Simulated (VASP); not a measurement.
# W3S8 (a cell with a defect) in VASP: notebook

The runs below take W3S8 (a cell with a defect) through relaxation of the atoms, single point, with PBE.

Everything below comes from runs of VASP 6.6.1. Logs are shortened: lines on timing, memory, paths and dates and some standing lists are left out, and cuts for length are marked.

### Step 1. The cell of the first run

The cell holds a defect, 11 atoms: a = 6.375 Å, b = 6.375 Å, c = 8.332 Å, α = 67.50°, β = 67.50°, γ = 60.00°.

### Step 2. Relaxation of the atoms, PBE (atoms taken out)

The input, INCAR:

```
SYSTEM = W3S8
PREC = Accurate
ENCUT = 520
EDIFF = 1E-6
ISMEAR = 0
SIGMA = 0.01
LREAL = .False.
LASPH = .True.
NELM = 80
ALGO = Normal
ISIF = 2
LWAVE = .False.
LCHARG = .False.
GGA = PE
IBRION = 2
NSW = 65
EDIFFG = -0.025
```

The input, KPOINTS:

```
regular mesh
0
Gamma
  3 3 3
  0 0 0
```

The input, POSCAR:

```
W3S8
1.0
    3.1877473365     -5.5213403485      0.0000000000
    6.3754946730      0.0000000000      0.0000000000
    3.1877473365     -1.8404467828      7.4744489262
W S
3 8
Direct
    0.9919617566      1.0140330223      0.0020434646
    0.5140330223      0.4919617566      0.0020434646
    0.9919617566      0.4919617566      0.0020434646
    0.0982338929      0.5982338929      0.2052983212
    0.5985293198      0.5908667348      0.2120746256
    0.0908667348      0.0985293198      0.2120746256
    0.5985293198      0.0985293198      0.2120746256
    0.2337381718      0.7337381718      0.7987854847
    0.7385744812      0.7308745122      0.7919765253
    0.2308745122      0.2385744812      0.7919765253
    0.7385744812      0.2385744812      0.7919765253
```

Potentials or basis: VASP PAW PBE potentials, release 64 (W_sv, S).

Launch:

```bash
$ cat potpaw_PBE.64/W_sv/POTCAR potpaw_PBE.64/S/POTCAR > POTCAR
$ mpirun -np 1 vasp_std > vasp.out
```

OUTCAR:

```text
SYSTEM = W3S8
   PREC = Accurate
   ENCUT = 520
   EDIFF = 1E-6
   ISMEAR = 0
   LREAL = .False.
   LASPH = .True.
   NELM = 80
   ISIF = 2
   GGA = PE
   IBRION = 2
   NSW = 65
   EDIFFG = -0.025

 ion  position               nearest neighbor table
   1  0.992  0.014  0.002-   6 2.38   7 2.38  10 2.38  11 2.38   4 2.45   8 2.45   2 3.05   3 3.05
                             2 3.33   3 3.33
   2  0.514  0.492  0.002-   5 2.38   7 2.38   9 2.38  11 2.38   4 2.45   8 2.45   1 3.05   3 3.05
                             1 3.33   3 3.33
   3  0.992  0.492  0.002-   6 2.38   5 2.38   9 2.38  10 2.38   4 2.45   8 2.45   2 3.05   1 3.05
                             2 3.33   1 3.33
   4  0.098  0.598  0.205-   3 2.45   1 2.45   2 2.45
   5  0.599  0.591  0.212-   2 2.38   3 2.38
   6  0.091  0.099  0.212-   1 2.38   3 2.38
   7  0.599  0.099  0.212-   2 2.38   1 2.38
   8  0.234  0.734  0.799-   2 2.45   1 2.45   3 2.45
   9  0.739  0.731  0.792-   2 2.38   3 2.38
  10  0.231  0.239  0.792-   1 2.38   3 2.38
  11  0.739  0.239  0.792-   1 2.38   2 2.38

  LATTYP: Found a trigonal (rhomboedric) cell.
 ALAT       =     8.3316483479
 COS(alpha) =     0.7072237015

  Lattice vectors:

 A1 = (   0.0000000000,   3.6808935657,   7.4744489262)
 A2 = (  -3.1877473365,  -1.8404467828,   7.4744489262)
 A3 = (   3.1877473365,  -1.8404467828,   7.4744489262)

Analysis of symmetry for initial positions (statically):
=====================================================================
 Subroutine PRICEL returns:
 Original cell was already a primitive cell.

 Routine SETGRP: Setting up the symmetry group for a
 trigonal (rhombohedral) supercell.

 Subroutine GETGRP returns: Found  6 space group operations
 (whereof  2 operations were pure point group operations)
 out of a pool of 12 trial point group operations.

The static configuration has the point symmetry C_1h.
 The point group associated with its full space group is C_3v.

Analysis of symmetry for dynamics (positions and initial velocities):
=====================================================================
 Subroutine PRICEL returns:
 Original cell was already a primitive cell.

 Routine SETGRP: Setting up the symmetry group for a
 trigonal (rhombohedral) supercell.

 Subroutine GETGRP returns: Found  6 space group operations
 (whereof  2 operations were pure point group operations)
 out of a pool of 12 trial point group operations.

The dynamic configuration has the point symmetry C_1h.
 The point group associated with its full space group is C_3v.

 Subroutine INISYM returns: Found  6 space group operations
 (whereof  2 operations are pure point group operations),
 and found     1 'primitive' translations

----------------------------------------------------------------------------------------

                                     Primitive cell

  volume of cell :     263.1101

  direct lattice vectors                    reciprocal lattice vectors
     3.187747337 -5.521340348  0.000000000     0.000000000 -0.181115442 -0.044596376
     6.375494673  0.000000000  0.000000000     0.156850574  0.090557721 -0.044596376
     3.187747337 -1.840446783  7.474448926     0.000000000  0.000000000  0.133789127

  length of vectors
     6.375494673  6.375494673  8.331648348     0.186525173  0.186525173  0.133789127

  position of ions in fractional coordinates (direct lattice)
     0.991961757  0.014033022  0.002043465
     0.514033022  0.491961757  0.002043465
     0.991961757  0.491961757  0.002043465
     0.098233893  0.598233893  0.205298321
     0.598529320  0.590866735  0.212074626
     0.090866735  0.098529320  0.212074626
     0.598529320  0.098529320  0.212074626
     0.233738172  0.733738172  0.798785485
     0.738574481  0.730874512  0.791976525
     0.230874512  0.238574481  0.791976525
     0.738574481  0.238574481  0.791976525

  ion indices of the primitive-cell ions
   primitive index   ion index
                 1           1
                 2           2
                 3           3
                 4           4
                 5           5
                 6           6
                 7           7
                 8           8
                 9           9
                10          10
                11          11

----------------------------------------------------------------------------------------

 KPOINTS: regular mesh

Automatic generation of k-mesh.
 Grid dimensions read from file:
 generate k-points for:    3    3    3

 Generating k-lattice:

  Cartesian coordinates                     Fractional coordinates (reciprocal lattice)
     0.000000000 -0.060371814 -0.014865459     0.333333333  0.000000000  0.000000000
     0.052283525  0.030185907 -0.014865459     0.000000000  0.333333333 -0.000000000
     0.000000000  0.000000000  0.044596376     0.000000000  0.000000000  0.333333333

  Length of vectors
     0.062175058  0.062175058  0.044596376

  Shift w.r.t. Gamma in fractional coordinates (k-lattice)
     0.000000000  0.000000000  0.000000000

 Subroutine IBZKPT returns following result:
 ===========================================

 Found      6 irreducible k-points:

 Following reciprocal coordinates:
            Coordinates               Weight
  0.000000  0.000000  0.000000      1.000000
  0.333333  0.000000 -0.000000      6.000000
  0.333333  0.333333 -0.000000      6.000000
 -0.333333  0.333333  0.000000      6.000000
  0.000000  0.000000  0.333333      2.000000
 -0.333333  0.000000  0.333333      6.000000
   k-points           NKPTS =      6   k-points in BZ     NKDIM =      6   number of bands    NBANDS=     54
   number of dos      NEDOS =    301   number of ions     NIONS =     11
   total plane-waves  NPLWV = 147456
   dimension x,y,z NGX =    48 NGY =   48 NGZ =   64
   dimension x,y,z NGXF=    96 NGYF=   96 NGZF=  128
   ions per type =               3   8
   NGX,Y,Z   is equivalent  to a cutoff of  12.52, 12.52, 12.77 a.u.
   NGXF,Y,Z  is equivalent  to a cutoff of  25.03, 25.03, 25.54 a.u.
 SYSTEM =  W3S8
   PREC   = accura    normal or accurate (medium, high low for compatibility)
   ISTART =      0    job   : 0-new  1-cont  2-samecut
   ICHARG =      2    charge: 1-file 2-atom 10-const
   ISPIN  =      1    spin polarized calculation?
   LNONCOLLINEAR =      F non collinear calculations
   LSORBIT =      F    spin-orbit coupling
   LASPH  =      T    aspherical Exc in radial PAW
   ENCUT  =  520.0 eV  38.22 Ry    6.18 a.u.  11.85 11.85 15.49*2*pi/ulx,y,z
   NELM   =     80;   NELMIN=  2; NELMDL= -5     # of ELM steps
   EDIFF  = 0.1E-05   stopping-criterion for ELM
   LREAL  =      F    real-space projection
   EDIFFG = -.3E-01   stopping-criterion for IOM
   NSW    =     65    number of steps for IOM
   IBRION =      2    ionic relax: 0-MD 1-quasi-New 2-CG
   NFREE  =      1    steps in history (QN), initial steepest desc. (CG)
   ISIF   =      2    stress and relaxation
   ISYM   =      2    0-nonsym 1-usesym 2-fastsym
   POTIM  = 0.5000    time-step for ionic-motion
   TEBEG  =    0.0;   TEEND  =   0.0 temperature during run
   PSTRESS=    0.0 pullay stress
   NELECT =      90.0000    total number of electrons
   NUPDOWN=      -1.0000    fix difference up-down
   EMIN   =  10.00;   EMAX   =-10.00  energy-range for DOS
   EFERMI =   0.00;   METHOD = LEGACY
   ISMEAR =     0;   SIGMA  =   0.01  broadening in eV -4-tet -1-fermi 0-gaus
   EFERMI_NEDOS =   21; number of points for ismear=-14 and -15
   IALGO  =     38    algorithm
   IMIX   =      4    mixing-type and parameters
     AMIX     =   0.40;   BMIX     =  1.00
     AMIX_MAG =   1.60;   BMIX_MAG =  1.00
  volume/ion in A,a.u.               =      23.92       161.41
  Fermi-wavevector in a.u.,A,eV,Ry     =   1.144924  2.163592 17.835195  1.310850
  Thomas-Fermi vector in A             =   2.281614
   LORBIT       =      0    0 simple, 1 ext, 2 COOP (PROOUT), +10 PAW based schemes
   GGA     = PE    functional components
   LHFCALC =     F    Hartree Fock is set to
   AEXX    =    0.0000 exact exchange contribution
   IVDW    =     0    specifies the selected vdW correction
   LEPSILON=     F    determine dielectric tensor
   LRPA    =     F    only Hartree local field effects (RPA)
 conjugate gradient relaxation of ions
 non-spin polarized calculation
 Gauss-broadening in eV      SIGMA  =   0.01
  energy-cutoff  :      520.00
  volume of cell :      263.11
 maximum number of plane-waves:      7114
   NGX = 23   NGY = 23   NGZ = 31

--------------------------------------- Ionic step        1  -------------------------------------------

 number of electron      90.0000002 magnetization

 Free energy of the ion-electron system (eV)
  ---------------------------------------------------
  ext. energy  EPLUGINS =         0.00000000
  ---------------------------------------------------
  free energy    TOTEN  =       -75.54880393 eV

  energy without entropy =      -75.54633388  energy(sigma->0) =      -75.54756890

------------------------ aborting loop because EDIFF is reached ----------------------------------------

  FORCE on cell =-STRESS in cart. coord.  units (eV):
  Direction    XX          YY          ZZ          XY          YZ          ZX
  --------------------------------------------------------------------------------------
  -------------------------------------------------------------------------------------
  Total        1.4368243      1.4368243     -0.2327096     -0.0000000     -0.0000000      0.0000000
  in kB        8.7493673      8.7493673     -1.4170569     -0.0000000     -0.0000000      0.0000000
  external PRESSURE =       5.3605592 kB  Pullay stress =       0.0000000 kB
[... 120 lines left out ...]
  energy  without entropy=      -75.5467921927  energy(sigma->0) =      -75.54798395

--------------------------------------- Ionic step        4  -------------------------------------------

 number of electron      90.0000003 magnetization

 Free energy of the ion-electron system (eV)
  ---------------------------------------------------
  ext. energy  EPLUGINS =         0.00000000
  ---------------------------------------------------
  free energy    TOTEN  =       -75.54925052 eV

  energy without entropy =      -75.54687271  energy(sigma->0) =      -75.54806162

 E-fermi :   3.8026     XC(G=0):  -8.9772

 val. band max:        3.7967422019   @ k =   0.3333   0.0000  -0.0000
 cond. band min:       3.8097274158   @ k =   0.3333   0.3333  -0.0000
 fundamental gap:      0.0129852139
 Fermi energy:         3.8025880641

 k-point     1 :       0.0000    0.0000    0.0000
  band No.  band energies     occupation
      1     -71.0291      2.00000
      2     -71.0144      2.00000
      3     -71.0144      2.00000
      4     -35.4096      2.00000
      5     -35.3707      2.00000
      6     -35.3707      2.00000
[... 369 lines left out ...]
  FREE ENERGIE OF THE ION-ELECTRON SYSTEM (eV)
  ---------------------------------------------------
  free  energy   TOTEN  =       -75.5492505205 eV

  energy  without entropy=      -75.5468727097  energy(sigma->0) =      -75.54806162

 reached required accuracy - stopping structural energy minimisation
```

It took 6.6 min on 1 thread of Oxide Virtual Turin-like, shared host; peak memory 0.4 GiB.

What came out:

- Free energy: -75.5493 eV
- Energy gained by relaxing: 0.0 meV/atom
- Ionic steps: 4
- Pressure after relaxing: 0.5 GPa
- Largest force after relaxing: 0.007 eV/Å
- Band gap on the k mesh: zero (bands 45 and 46 overlap by 0.01 eV)

Forces in eV/Å, atoms in the order of the input:
```
W    0.000  0.000  0.004
W    0.000  0.000  0.004
W    0.000  0.000  0.004
S    0.000  0.000 -0.007
S   -0.004 -0.002 -0.006
S    0.000  0.004 -0.006
S    0.004 -0.002 -0.006
S    0.000  0.000 -0.002
S   -0.002 -0.001  0.005
S    0.000  0.002  0.005
S    0.002 -0.001  0.005
```

Stress tensor (GPa, compression positive):
```
 0.80  0.00  0.00
 0.00  0.80  0.00
 0.00  0.00 -0.23
```

Step by step:
```tsv
step	energy change (eV)	largest force (eV/Å)	pressure (GPa)
1	0.0000	0.0386	0.54
2	-0.0003	0.0274	0.50
3	-0.0004	0.0394	0.47
4	-0.0004	0.0074	0.46
```

Final structure:
```cif
data_structure
_symmetry_space_group_name_H-M 'P 1'
_symmetry_Int_Tables_number 1
_cell_length_a 6.3755
_cell_length_b 6.3755
_cell_length_c 8.3316
_cell_angle_alpha 67.505
_cell_angle_beta 67.505
_cell_angle_gamma 60.000
_cell_volume 263.11
loop_
_atom_site_label
_atom_site_type_symbol
_atom_site_fract_x
_atom_site_fract_y
_atom_site_fract_z
_atom_site_occupancy
W1 W 0.99167 0.01460 0.00205 1
W2 W 0.51460 0.49167 0.00205 1
W3 W 0.99167 0.49167 0.00205 1
S1 S 0.09832 0.59832 0.20503 1
S2 S 0.59824 0.59129 0.21222 1
S3 S 0.09129 0.09824 0.21222 1
S4 S 0.59824 0.09824 0.21222 1
S5 S 0.23360 0.73360 0.79921 1
S6 S 0.73832 0.73159 0.79177 1
S7 S 0.23159 0.23832 0.79177 1
S8 S 0.73832 0.23832 0.79177 1
```

Levels at points of the mesh, in eV from the Fermi level:
| k point | band 42 | band 43 | band 44 | band 45 | band 46 | band 47 | band 48 | band 49 |
| --- | --- | --- | --- | --- | --- | --- | --- | --- |
| (0.00, 0.00, 0.00) | -1.12 | -1.12 | -0.53 | -0.53 | 0.25 | 0.25 | 0.80 | 2.07 |

Caveat: the k points lie up to 0.39 Å⁻¹ apart; the cell differs from its parent crystal (atoms taken out); spin-orbit coupling is left out, which moves the levels of the heavy elements.

### Step 3. Single point, PBE, collinear spin (atoms taken out, then relaxed in part)

The input, INCAR:

```
ALGO     = Normal         # electronic algorithm
EDIFF    = 1E-7           # SCF threshold, eV
ENCUT    = 520            # plane-wave cutoff, eV
GGA      = PE             # functional
ISIF     = 2              # what is computed and relaxed
ISMEAR   = 0              # smearing method
ISPIN    = 2              # spin polarisation
LASPH    = True           # aspherical terms in the spheres
LCHARG   = False          # write CHGCAR
LMAXMIX  = 4              # l up to which the mixer works
LORBIT   = 11             # projections on sites
LREAL    = False          # projectors in reciprocal space
LWAVE    = False          # write WAVECAR
MAGMOM   = 0 0 0 0 0.333 0.333 0.333 0 0.333 0.333 0.333 # initial moments
NBANDS   = 60             # bands
NELECT   = 92.0         
NELM     = 150            # most SCF steps
PREC     = Accurate       # precision mode
SIGMA    = 0.01           # smearing width, eV
```

The input, KPOINTS:

```
k-points
0
Gamma
  3 3 3
```

The input, POSCAR:

```
W3S8
1.0
    3.1877473365     -5.5213403485      0.0000000000
    6.3754946730      0.0000000000      0.0000000000
    3.1877473365     -1.8404467828      7.4744489262
W S
3 8
Direct
    0.9909869397      1.0159606142      0.0020655064
    0.5159606142      0.4909869397      0.0020655064
    0.9909869397      0.4909869397      0.0020655064
    0.0991486426      0.5991486426      0.2025540721
    0.5943411700      0.5997072332      0.2116104267
    0.0997072332      0.0943411700      0.2116104267
    0.5943411700      0.0943411700      0.2116104267
    0.2328109956      0.7328109956      0.8015670133
    0.7341660252      0.7392616938      0.7924062559
    0.2392616938      0.2341660252      0.7924062559
    0.7341660252      0.2341660252      0.7924062559
```

Potentials or basis: VASP PAW PBE potentials, release 64 (W_sv, S).

Launch:

```bash
$ cat potpaw_PBE.64/W_sv/POTCAR potpaw_PBE.64/S/POTCAR > POTCAR
$ mpirun -np 1 vasp_std > vasp.out
```

It took 8.1 min on 1 thread of Oxide Virtual Turin-like, shared host; peak memory 0.51 GiB.

The run converged. Its results:

| Item | Value |
| --- | --- |
| Free energy | -67.6011 eV |
| Largest force | 0.019 eV/Å |
| Net moment | 0.22 μB per cell |
| Site moments | W +0.04; S +0.00, +0.01 (each value once) μB |
| Valence electrons inside the program's atomic spheres | W 12.04; S 3.75 |

Forces on the atoms (eV/Å):
```
W    0.016  0.009  0.000
W    0.000 -0.019  0.000
W   -0.016  0.009  0.000
S    0.000  0.000  0.002
S    0.001  0.000  0.010
S    0.000 -0.001  0.010
S   -0.001  0.000  0.010
S    0.000  0.000 -0.003
S    0.001  0.000 -0.009
S    0.000 -0.001 -0.009
S   -0.001  0.000 -0.009
```

Levels at points of the mesh, in eV from the Fermi level:
Spin up:
```
           k point  band 43  band 44  band 45  band 46  band 47  band 48  band 49  band 50
(0.00, 0.00, 0.00)    -1.38    -0.80    -0.80     0.08     0.08     0.45     1.89     2.37
```
Spin down:
| k point | band 42 | band 43 | band 44 | band 45 | band 46 | band 47 | band 48 | band 49 | band 50 | band 51 |
| --- | --- | --- | --- | --- | --- | --- | --- | --- | --- | --- |
| (0.00, 0.00, 0.00) | -1.35 | -1.35 | -0.76 | -0.76 | 0.10 | 0.10 | 0.48 | 1.94 | 2.41 | 2.41 |

Caveat: the k points lie up to 0.39 Å⁻¹ apart; the cell carries a net charge on a neutralising background, which shifts energy and pressure; the cell differs from its parent crystal (atoms taken out, then relaxed in part); the cell is charged against a uniform background, so pressure and absolute levels hang on convention; spin-orbit coupling is left out, which moves the levels of the heavy elements.

### Step 4. Single point, PBE, collinear spin (atoms taken out, then relaxed in part)

The input, INCAR:

```
SYSTEM = W3S8
ALGO = Fast
EDIFF = 1E-7
ENCUT = 520
GGA = PE
ISIF = 2
ISMEAR = 0
ISPIN = 2
LASPH = .TRUE.
LCHARG = .FALSE.
LMAXMIX = 4
LORBIT = 11
LREAL = .FALSE.
LWAVE = .FALSE.
MAGMOM = 0 0 0 0 0.333 0.333 0.333 0 0.333 0.333 0.333
NBANDS = 60
NELECT = 92.0
NELM = 150
PREC = Accurate
SIGMA = 0.01
```

The input, KPOINTS:

```
k-points
0
G
  3 3 3
  0 0 0
```

POSCAR is that of step 3.

Launch:

```bash
$ cat potpaw_PBE.64/W_sv/POTCAR potpaw_PBE.64/S/POTCAR > POTCAR
$ mpirun -np 1 vasp_std > vasp.out
```

Run time: 10 min. Hardware: 1 thread of Oxide Virtual Turin-like, shared host; peak memory 0.5 GiB.

It converged, with:

| Item | Value |
| --- | --- |
| Free energy | -67.6011 eV |
| Largest force | 0.019 eV/Å |
| Net moment | 0.22 μB per cell |
| Site moments | W +0.04; S +0.00, +0.01 (each value once) μB |
| Valence electrons inside the program's atomic spheres | W 12.04; S 3.75 |

Forces in eV/Å, atoms in the order of the input:
```
W    0.016  0.010  0.000
W    0.000 -0.019  0.000
W   -0.016  0.010  0.000
S    0.000  0.000  0.002
S    0.001  0.000  0.010
S    0.000 -0.001  0.010
S   -0.001  0.000  0.010
S    0.000  0.000 -0.002
S    0.001  0.000 -0.009
S    0.000 -0.001 -0.009
S   -0.001  0.000 -0.009
```

Levels at points of the mesh, in eV from the Fermi level:
Spin up:
```csv
k point,band 43,band 44,band 45,band 46,band 47,band 48,band 49,band 50
"(0.00, 0.00, 0.00)",-1.38,-0.80,-0.80,0.08,0.08,0.45,1.89,2.37
```
Spin down:
| k point | band 43 | band 44 | band 45 | band 46 | band 47 | band 48 | band 49 | band 50 |
| --- | --- | --- | --- | --- | --- | --- | --- | --- |
| (0.00, 0.00, 0.00) | -1.35 | -0.76 | -0.76 | 0.10 | 0.10 | 0.48 | 1.94 | 2.41 |

Caveat: the k points lie up to 0.39 Å⁻¹ apart; the cell carries a net charge on a neutralising background, which shifts energy and pressure; the cell differs from its parent crystal (atoms taken out, then relaxed in part); the cell is charged against a uniform background, so pressure and absolute levels hang on convention; spin-orbit coupling is left out, which moves the levels of the heavy elements.
